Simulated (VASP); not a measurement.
The system is Ni.

```
Ni
1.0
     0.00000    1.73306    1.73306
     1.73306    0.00000    1.73306
     1.73306    1.73306    0.00000
Ni
1
Direct
  0.00000 0.00000 0.00000
```

Base run:

```yaml
Program: VASP 6.6.1
Functional: r2SCAN
Potentials_or_basis: VASP PAW PBE potentials, release 64 (Ni)
Cutoff: 520 eV
k_mesh: 12 × 12 × 12
Occupations: fermi-dirac, width 0.1 eV
Spin: no spin polarisation
```

Its results: band gap on the k mesh zero (band 5 reaches 9.81 eV, above the bottom of band 6 at 8.69 eV); pressure 0.5 GPa.

Q: After a change of settings the same cell gave: band gap on the k mesh zero (band 5 reaches 9.66 eV, above the bottom of band 6 at 8.51 eV); pressure 38.8 GPa. Which change was it?
A. k mesh from 12 × 12 × 12 to 25 × 25 × 25; further incar settings from ALGO = Normal; EDIFF = 1e-06; NBANDS = 11 to ALGO = Normal; EDIFF = 1e-07; NBANDS = 11
B. k mesh from 12 × 12 × 12 to 7 × 7 × 7; further incar settings from ALGO = Normal; EDIFF = 1e-06; NBANDS = 11 to ALGO = Normal; EDIFF = 1e-07; NBANDS = 11
C. k mesh from 12 × 12 × 12 to 22 × 22 × 22; further incar settings from ALGO = Normal; EDIFF = 1e-06; NBANDS = 11 to ALGO = Normal; EDIFF = 1e-07; NBANDS = 11
D. k mesh from 12 × 12 × 12 to 2 × 2 × 2

A: D.

Caveats: some runs use coarse meshes; the PAW data sets were made with another functional, which shifts forces and pressure a little; the run has no spin polarisation.

Run times: 13 timed runs behind this (r2SCAN single point) took 5.4 s to 2 min of wall time each (median 22 s), on one MPI rank of AMD EPYC 9R45 (Zen 5) or Intel Xeon 6975P-C (Granite Rapids). Launch command: `mpirun -np 1 vasp_std > vasp.out`. The hosts were shared with other jobs.
